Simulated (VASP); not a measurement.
# SiRu2F6 (Fm-3m) in VASP: single point with PBEsol

Aim: the single point of SiRu2F6 with PBEsol.

Program: VASP 6.6.1. These are calculated values, not measurements. Logs are shortened: lines on timing, memory, paths and dates and some standing lists are left out, and cuts for length are marked.

### Step 1. The cell of the first run

It takes space group Fm-3m (No. 225, cubic). The conventional cell has a = 7.111 Å, b = 7.111 Å, c = 7.111 Å, α = 90.00°, β = 90.00°, γ = 90.00°. Within 3.3 Å of Ru (site symmetry -43m) lie 12 F at 2.53 Å and 4 Si at 3.08 Å. Within 2.0 Å of Si (site symmetry m-3m) lie 6 F at 1.47 Å. Within 2.1 Å of F (site symmetry 4mm) lie 1 Si at 1.47 Å and 4 F at 2.08 Å.

### Step 2. Single point, PBEsol

File INCAR:

```
PREC     = Accurate       # precision mode
ENCUT    = 600            # plane-wave cutoff, eV
EDIFF    = 1E-6           # SCF threshold, eV
ISMEAR   = -1             # smearing method
SIGMA    = 0.0372         # smearing width, eV
LREAL    = F              # projectors in reciprocal space
LASPH    = T              # aspherical terms in the spheres
NELM     = 120            # most SCF steps
ALGO     = Normal         # electronic algorithm
ISIF     = 2              # what is computed and relaxed
LWAVE    = F              # write WAVECAR
LCHARG   = F              # write CHGCAR
GGA      = PS             # functional
NBANDS   = 47             # bands
GGA_COMPAT= F
```

File KPOINTS:

```
Automatic mesh
0
Gamma
  8 8 8
```

File POSCAR:

```
SiRu2F6
1.0
    0.0000000000      3.5555260000      3.5555260000
    3.5555260000      0.0000000000      3.5555260000
    3.5555260000      3.5555260000      0.0000000000
Ru Si F
2 1 6
Direct
    0.2500000000      0.2500000000      0.2500000000
    0.7500000000      0.7500000000      0.7500000000
    0.0000000000      0.0000000000      0.0000000000
    0.7934000000      0.2066000000      0.2066000000
    0.2066000000      0.7934000000      0.2066000000
    0.2066000000      0.7934000000      0.7934000000
    0.7934000000      0.2066000000      0.7934000000
    0.2066000000      0.2066000000      0.7934000000
    0.7934000000      0.7934000000      0.2066000000
```

Potentials or basis: VASP PAW PBE potentials, release 64 (Ru_pv, Si, F).

The run is started by

```sh
$ cat potpaw_PBE.64/Ru_pv/POTCAR potpaw_PBE.64/Si/POTCAR potpaw_PBE.64/F/POTCAR > POTCAR
$ mpirun -np 1 vasp_std > vasp.out
```

OUTCAR:

```text
PREC = Accurate
   ENCUT = 600
   EDIFF = 1E-6
   ISMEAR = -1
   LREAL = F
   LASPH = T
   NELM = 120
   ISIF = 2
   GGA = PS

 ion  position               nearest neighbor table
   1  0.250  0.250  0.250-   4 2.53   7 2.53   9 2.53   5 2.53   6 2.53   9 2.53   6 2.53   7 2.53
                             8 2.53   4 2.53   5 2.53   8 2.53   3 3.08   3 3.08   3 3.08   3 3.08
   2  0.750  0.750  0.750-   6 2.53   7 2.53   9 2.53   4 2.53   5 2.53   9 2.53   4 2.53   7 2.53
                             8 2.53   5 2.53   6 2.53   8 2.53   3 3.08   3 3.08   3 3.08   3 3.08
   3  0.000  0.000  0.000-   4 1.47   5 1.47   6 1.47   7 1.47   8 1.47   9 1.47   2 3.08   2 3.08
                             1 3.08   2 3.08   2 3.08   1 3.08   1 3.08   1 3.08
   4  0.793  0.207  0.207-   3 1.47   2 2.53   1 2.53   2 2.53   1 2.53
   5  0.207  0.793  0.207-   3 1.47   2 2.53   1 2.53   2 2.53   1 2.53
   6  0.207  0.793  0.793-   3 1.47   2 2.53   2 2.53   1 2.53   1 2.53
   7  0.793  0.207  0.793-   3 1.47   2 2.53   2 2.53   1 2.53   1 2.53
   8  0.207  0.207  0.793-   3 1.47   2 2.53   1 2.53   2 2.53   1 2.53
   9  0.793  0.793  0.207-   3 1.47   2 2.53   2 2.53   1 2.53   1 2.53

  LATTYP: Found a face centered cubic cell.
 ALAT       =     7.1110520000

  Lattice vectors:

 A1 = (   0.0000000000,   3.5555260000,   3.5555260000)
 A2 = (   3.5555260000,   0.0000000000,   3.5555260000)
 A3 = (   3.5555260000,   3.5555260000,   0.0000000000)

Analysis of symmetry for initial positions (statically):
=====================================================================
 Subroutine PRICEL returns:
 Original cell was already a primitive cell.

 Routine SETGRP: Setting up the symmetry group for a
 face centered cubic supercell.

 Subroutine GETGRP returns: Found 48 space group operations
 (whereof 48 operations were pure point group operations)
 out of a pool of 48 trial point group operations.

The static configuration has the point symmetry O_h .

Analysis of symmetry for dynamics (positions and initial velocities):
=====================================================================
 Subroutine PRICEL returns:
 Original cell was already a primitive cell.

 Routine SETGRP: Setting up the symmetry group for a
 face centered cubic supercell.

 Subroutine GETGRP returns: Found 48 space group operations
 (whereof 48 operations were pure point group operations)
 out of a pool of 48 trial point group operations.

The dynamic configuration has the point symmetry O_h .

 Subroutine INISYM returns: Found 48 space group operations
 (whereof 48 operations are pure point group operations),
 and found     1 'primitive' translations

----------------------------------------------------------------------------------------

                                     Primitive cell

  volume of cell :      89.8962

  direct lattice vectors                    reciprocal lattice vectors
     0.000000000  3.555526000  3.555526000    -0.140626169  0.140626169  0.140626169
     3.555526000  0.000000000  3.555526000     0.140626169 -0.140626169  0.140626169
     3.555526000  3.555526000  0.000000000     0.140626169  0.140626169 -0.140626169

  length of vectors
     5.028273091  5.028273091  5.028273091     0.243571670  0.243571670  0.243571670

  position of ions in fractional coordinates (direct lattice)
     0.250000000  0.250000000  0.250000000
     0.750000000  0.750000000  0.750000000
     0.000000000  0.000000000  0.000000000
     0.793400000  0.206600000  0.206600000
     0.206600000  0.793400000  0.206600000
     0.206600000  0.793400000  0.793400000
     0.793400000  0.206600000  0.793400000
     0.206600000  0.206600000  0.793400000
     0.793400000  0.793400000  0.206600000

  ion indices of the primitive-cell ions
   primitive index   ion index
                 1           1
                 2           2
                 3           3
                 4           4
                 5           5
                 6           6
                 7           7
                 8           8
                 9           9

----------------------------------------------------------------------------------------

 KPOINTS: Automatic mesh

Automatic generation of k-mesh.
 Grid dimensions read from file:
 generate k-points for:    8    8    8

 Generating k-lattice:

  Cartesian coordinates                     Fractional coordinates (reciprocal lattice)
    -0.017578271  0.017578271  0.017578271     0.125000000  0.000000000  0.000000000
     0.017578271 -0.017578271  0.017578271     0.000000000  0.125000000  0.000000000
     0.017578271  0.017578271 -0.017578271     0.000000000  0.000000000  0.125000000

  Length of vectors
     0.030446459  0.030446459  0.030446459

  Shift w.r.t. Gamma in fractional coordinates (k-lattice)
     0.000000000  0.000000000  0.000000000

 Subroutine IBZKPT returns following result:
 ===========================================

 Found     29 irreducible k-points:

 Following reciprocal coordinates:
            Coordinates               Weight
  0.000000  0.000000  0.000000      1.000000
  0.125000  0.000000  0.000000      8.000000
  0.250000  0.000000  0.000000      8.000000
  0.375000  0.000000  0.000000      8.000000
  0.500000  0.000000  0.000000      4.000000
  0.125000  0.125000  0.000000      6.000000
[... 16 lines left out ...]
  0.500000  0.250000  0.125000     48.000000
 -0.375000  0.250000  0.125000     24.000000
 [... further k-points ...]
   k-points           NKPTS =     29   k-points in BZ     NKDIM =     29   number of bands    NBANDS=     47
   number of dos      NEDOS =    301   number of ions     NIONS =      9
   total plane-waves  NPLWV =  64000
   dimension x,y,z NGX =    40 NGY =   40 NGZ =   40
   dimension x,y,z NGXF=    80 NGYF=   80 NGZF=   80
   ions per type =               2   1   6
   NGX,Y,Z   is equivalent  to a cutoff of  13.22, 13.22, 13.22 a.u.
   NGXF,Y,Z  is equivalent  to a cutoff of  26.45, 26.45, 26.45 a.u.
 SYSTEM =  unknown system
   PREC   = accura    normal or accurate (medium, high low for compatibility)
   ISTART =      0    job   : 0-new  1-cont  2-samecut
   ICHARG =      2    charge: 1-file 2-atom 10-const
   ISPIN  =      1    spin polarized calculation?
   LNONCOLLINEAR =      F non collinear calculations
   LSORBIT =      F    spin-orbit coupling
   LASPH  =      T    aspherical Exc in radial PAW
   ENCUT  =  600.0 eV  44.10 Ry    6.64 a.u.  10.04 10.04 10.04*2*pi/ulx,y,z
   NELM   =    120;   NELMIN=  2; NELMDL= -5     # of ELM steps
   EDIFF  = 0.1E-05   stopping-criterion for ELM
   LREAL  =      F    real-space projection
   EDIFFG = 0.1E-04   stopping-criterion for IOM
   NSW    =      0    number of steps for IOM
   IBRION =     -1    ionic relax: 0-MD 1-quasi-New 2-CG
   NFREE  =      0    steps in history (QN), initial steepest desc. (CG)
   ISIF   =      2    stress and relaxation
   ISYM   =      2    0-nonsym 1-usesym 2-fastsym
   POTIM  = 0.5000    time-step for ionic-motion
   TEBEG  =    0.0;   TEEND  =   0.0 temperature during run
   PSTRESS=    0.0 pullay stress
   NELECT =      74.0000    total number of electrons
   NUPDOWN=      -1.0000    fix difference up-down
   EMIN   =  10.00;   EMAX   =-10.00  energy-range for DOS
   EFERMI =   0.00;   METHOD = LEGACY
   ISMEAR =    -1;   SIGMA  =   0.04  broadening in eV -4-tet -1-fermi 0-gaus
   EFERMI_NEDOS =   21; number of points for ismear=-14 and -15
   IALGO  =     38    algorithm
   IMIX   =      4    mixing-type and parameters
     AMIX     =   0.40;   BMIX     =  1.00
     AMIX_MAG =   1.60;   BMIX_MAG =  1.00
  volume/ion in A,a.u.               =       9.99        67.41
  Fermi-wavevector in a.u.,A,eV,Ry     =   1.534281  2.899371 32.028358  2.354018
  Thomas-Fermi vector in A             =   2.641231
   LORBIT       =      0    0 simple, 1 ext, 2 COOP (PROOUT), +10 PAW based schemes
   GGA     = PS    functional components
   LHFCALC =     F    Hartree Fock is set to
   AEXX    =    0.0000 exact exchange contribution
   IVDW    =     0    specifies the selected vdW correction
   LEPSILON=     F    determine dielectric tensor
   LRPA    =     F    only Hartree local field effects (RPA)
 non-spin polarized calculation
  energy-cutoff  :      600.00
  volume of cell :       89.90
 maximum number of plane-waves:      3028
   NGX = 21   NGY = 21   NGZ = 21

 number of electron      74.0000023 magnetization

 Free energy of the ion-electron system (eV)
  ---------------------------------------------------
  ext. energy  EPLUGINS =         0.00000000
  ---------------------------------------------------
  free energy    TOTEN  =       -38.58154298 eV

  energy without entropy =      -38.48770412  energy(sigma->0) =      -38.53462355

 E-fermi :   7.4292     XC(G=0): -11.8632

 val. band max:        7.4235907332   @ k =   0.5000   0.2500   0.0000
 cond. band min:       7.4338460919   @ k =   0.3750   0.1250   0.0000
 fundamental gap:      0.0102553586
 Fermi energy:         7.4291509661

 k-point     1 :       0.0000    0.0000    0.0000
  band No.  band energies     occupation
      1     -34.2693      2.00000
      2     -34.2693      2.00000
      3     -34.2693      2.00000
      4     -34.2454      2.00000
      5     -34.2454      2.00000
      6     -34.2454      2.00000
[... 39 lines left out ...]
     46      16.6175      0.00000
     47      18.8058      0.00000

 k-point     2 :       0.1250    0.0000    0.0000
  band No.  band energies     occupation
      1     -34.2689      2.00000
      2     -34.2685      2.00000
      3     -34.2685      2.00000
      4     -34.2468      2.00000
      5     -34.2464      2.00000
      6     -34.2464      2.00000
[... 1092 lines left out ...]
 k-point    24 :      -0.3750    0.2500    0.1250
  band No.  band energies     occupation
      1     -34.2738      2.00000
      2     -34.2716      2.00000
      3     -34.2588      2.00000
      4     -34.2587      2.00000
      5     -34.2461      2.00000
      6     -34.2455      2.00000
[... 39 lines left out ...]
     46      17.1917      0.00000
     47      18.3279      0.00000

 [... further k-points ...]

------------------------ aborting loop because EDIFF is reached ----------------------------------------

  FORCE on cell =-STRESS in cart. coord.  units (eV):
  Direction    XX          YY          ZZ          XY          YZ          ZX
  --------------------------------------------------------------------------------------
  -------------------------------------------------------------------------------------
  Total       41.8775070     41.8775070     41.8775070     -0.0000000      0.0000000     -0.0000000
  in kB      746.3625340    746.3625340    746.3625340     -0.0000000      0.0000000     -0.0000000
  external PRESSURE =     746.3625340 kB  Pullay stress =       0.0000000 kB

 VOLUME and BASIS-vectors are now :
 -----------------------------------------------------------------------------
  energy-cutoff  :      600.00
  volume of cell :       89.90
      direct lattice vectors                 reciprocal lattice vectors
     0.000000000  3.555526000  3.555526000    -0.140626169  0.140626169  0.140626169
     3.555526000  0.000000000  3.555526000     0.140626169 -0.140626169  0.140626169
     3.555526000  3.555526000  0.000000000     0.140626169  0.140626169 -0.140626169

 POSITION                                       TOTAL-FORCE (eV/Angst)
 -----------------------------------------------------------------------------------
      1.77776      1.77776      1.77776        -0.000000      0.000000      0.000000
      5.33329      5.33329      5.33329        -0.000000      0.000000      0.000000
      0.00000      0.00000      0.00000        -0.000000      0.000000      0.000000
      1.46914      3.55553      3.55553        12.658895      0.000000      0.000000
      3.55553      1.46914      3.55553        -0.000000     12.658895      0.000000
      5.64191      3.55553      3.55553       -12.658895      0.000000      0.000000
      3.55553      5.64191      3.55553        -0.000000    -12.658895      0.000000
      3.55553      3.55553      1.46914        -0.000000      0.000000     12.658895
      3.55553      3.55553      5.64191        -0.000000      0.000000    -12.658895
 -----------------------------------------------------------------------------------
    total drift:                                0.000000      0.000000      0.000000

  FREE ENERGIE OF THE ION-ELECTRON SYSTEM (eV)
  ---------------------------------------------------
  free  energy   TOTEN  =       -38.5815429769 eV

  energy  without entropy=      -38.4877041193  energy(sigma->0) =      -38.53462355
```

Run time: 2.1 min. Hardware: 1 thread of Intel Xeon 8481C, shared host; peak memory 0.32 GiB.

Results:

```yaml
Free_energy: -38.5815 eV
Pressure: 74.6 GPa
Largest_force: 12.659 eV/Å
Band_gap_on_the_k_mesh: zero (bands 37 and 38 overlap by 0.68 eV)
```

Forces in eV/Å, atoms in the order of the input:
```
Ru    0.000   0.000   0.000
Ru    0.000   0.000   0.000
Si    0.000   0.000   0.000
F    12.659   0.000   0.000
F     0.000  12.659   0.000
F   -12.659   0.000   0.000
F     0.000 -12.659   0.000
F     0.000   0.000  12.659
F     0.000   0.000 -12.659
```

Caveat: the cell stands under pressure; the PAW data sets were made with another functional, which shifts forces and pressure a little.
